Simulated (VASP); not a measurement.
Here is a VASP 6.6.1 calculation.

File INCAR:

```
PREC = Accurate
ENCUT = 520
EDIFF = 1E-6
ISMEAR = 0
SIGMA = 0.03
LREAL = False
LASPH = True
NELM = 60
ALGO = Normal
ISIF = 2
LWAVE = False
LCHARG = False
GGA = PE
IVDW = 12
NBANDS = 17
```

Contents of KPOINTS:

```
regular mesh
0
Gamma
  10 10 10
```

Contents of POSCAR:

```
PbSe
1.0
   -0.3373796071      3.4044669445      3.0670873374
    3.4044669445     -0.3373796071      3.0670873374
    3.0670873374      3.0670873374      0.0000000000
Pb Se
1 1
Direct
    0.0000000000      0.0000000000      0.0000000000
    0.5000000000      0.5000000000      0.5000000000
```

Potentials or basis: VASP PAW PBE potentials, release 64 (Pb_d, Se).

The run is started by

```bash
$ cat potpaw_PBE.64/Pb_d/POTCAR potpaw_PBE.64/Se/POTCAR > POTCAR
$ mpirun -np 1 vasp_std > vasp.out
```

Question: Predict the dispersion energy per atom.

Answer: -0.324 eV.

Question: Estimate the band gap on the k mesh.

Answer: Zero (bands 10 and 11 overlap by 0.02 eV).

Stress tensor (GPa, compression positive):
```
-7.35  2.87  0.00
 2.87 -7.35  0.00
 0.00  0.00 -2.56
```

Caveat: the cell stands under tension; semilocal functionals underestimate gaps, and a narrow one can read as zero; spin-orbit coupling is left out, which moves the levels of the heavy elements.

Run time: the PBE+D3(BJ) single point behind this (2 atoms in its input) needed 85 s of wall time on one MPI rank of Intel Xeon 6975P-C (Granite Rapids). The host was shared with other jobs.
